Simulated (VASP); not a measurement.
A run of VASP 6.6.1:

File POSCAR:

```
BaS
1.0
    0.0000000000      3.1603871803      3.1603871803
    3.1603871803      0.0000000000      3.1603871803
    3.1603871803      3.1603871803      0.0000000000
Ba S
1 1
Direct
    0.0000000000      0.0000000000      0.0000000000
    0.5000000000      0.5000000000      0.5000000000
```

File INCAR.step1:

```
SYSTEM = BaS
PREC = Accurate ; ENCUT = 550
ISMEAR = -1 ; SIGMA = 0.02
LREAL = .FALSE. ; LASPH = .TRUE.
NELM = 120 ; NBANDS = 15
GGA = PE ; ALGO = Normal
EDIFF = 1E-5 ; LWAVE = .TRUE.
LCHARG = .FALSE. ; GGA_COMPAT = .FALSE.
```

INCAR.step2

```
SYSTEM = BaS
PREC = Accurate ; ENCUT = 550
EDIFF = 1E-6 ; ISMEAR = -1
SIGMA = 0.02 ; LREAL = .FALSE.
LASPH = .TRUE. ; NELM = 120
ALGO = Normal ; ISIF = 2
LWAVE = .FALSE. ; LCHARG = .FALSE.
METAGGA = R2SCAN ; LMIXTAU = .TRUE.
NBANDS = 15 ; ISTART = 1
GGA_COMPAT = .FALSE.
```

The input KPOINTS:

```
regular mesh
0
G
  7 7 7
  0 0 0
```

Potentials or basis: VASP PAW PBE potentials, release 64 (Ba_sv, S).

Launch:

```console
$ cat potpaw_PBE.64/Ba_sv/POTCAR potpaw_PBE.64/S/POTCAR > POTCAR
$ cp INCAR.step1 INCAR
$ mpirun -np 1 vasp_std > vasp.out
$ cp INCAR.step2 INCAR
$ mpirun -np 1 vasp_std > vasp.out
```

Hardware: 1 thread of Intel Xeon 8259CL, with other jobs on the host.

Problem. How long does it take, and how much memory?

Solution. Run time: 2.7 min on 1 thread of Intel Xeon 8259CL, with other jobs on the host, peak memory 0.22 GiB. Counts: k points 20.
